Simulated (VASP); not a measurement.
The system is NaHg2.

```
Na Hg
1.0
     5.02900    0.00000    0.00000
    -2.51450    4.35524    0.00000
     0.00000    0.00000    3.23040
Na Hg
1 2
Direct
  0.00000 0.00000 0.00000
  0.33333 0.66667 0.50000
  0.66667 0.33333 0.50000
```

```yaml
Program: VASP 6.6.1
Task: relaxation of cell and atoms
Functional: r2SCAN
Potentials_or_basis: VASP PAW PBE potentials, release 64 (Na_pv, Hg)
Cutoff: 600 eV
k_mesh: 7 × 7 × 10
Occupations: fermi-dirac, width 0.1 eV
Spin: no spin polarisation
```

At the start: pressure 1.2 GPa; volume 23.58 Å³/atom.

Problem. How do energy, volume and symmetry change on relaxing?

Solution. Over 7 steps the energy falls by 2.8 meV/atom and the volume is 24.44 Å³/atom (+3.6 %); space group P6/mmm (No. 191, to 0.1 Å) before and after.

The path:
| step | energy change (eV) | largest force (eV/Å) | pressure (GPa) | volume (Å³) |
| --- | --- | --- | --- | --- |
| 1 | 0.0000 | 0.0000 | 1.17 | 70.75 |
| 2 | -0.0076 | 0.0000 | 0.30 | 72.53 |
| 3 | -0.0071 | 0.0000 | -0.29 | 73.99 |
| 4 | -0.0081 | 0.0000 | 0.00 | 73.24 |
| 5 | -0.0081 | 0.0000 | 0.02 | 73.19 |
| 6 | -0.0082 | 0.0000 | 0.02 | 73.23 |
| 7 | -0.0084 | 0.0000 | 0.02 | 73.33 |

Final structure:
```
Na Hg
1.0
     5.07864    0.00000    0.00000
    -2.53932    4.39823    0.00000
     0.00000    0.00000    3.28289
Na Hg
1 2
Direct
  0.00000 0.00000 0.00000
  0.33333 0.66667 0.50000
  0.66667 0.33333 0.50000
```

Caveat: the PAW data sets were made with another functional, which shifts forces and pressure a little.

The r2SCAN cell relaxation behind this (3 atoms in its input) took 23 min of wall time on one MPI rank of Intel Xeon Platinum 8488C (Sapphire Rapids). Command: `mpirun -np 1 vasp_std > vasp.out`. The host was shared with other jobs, which can slow a run.
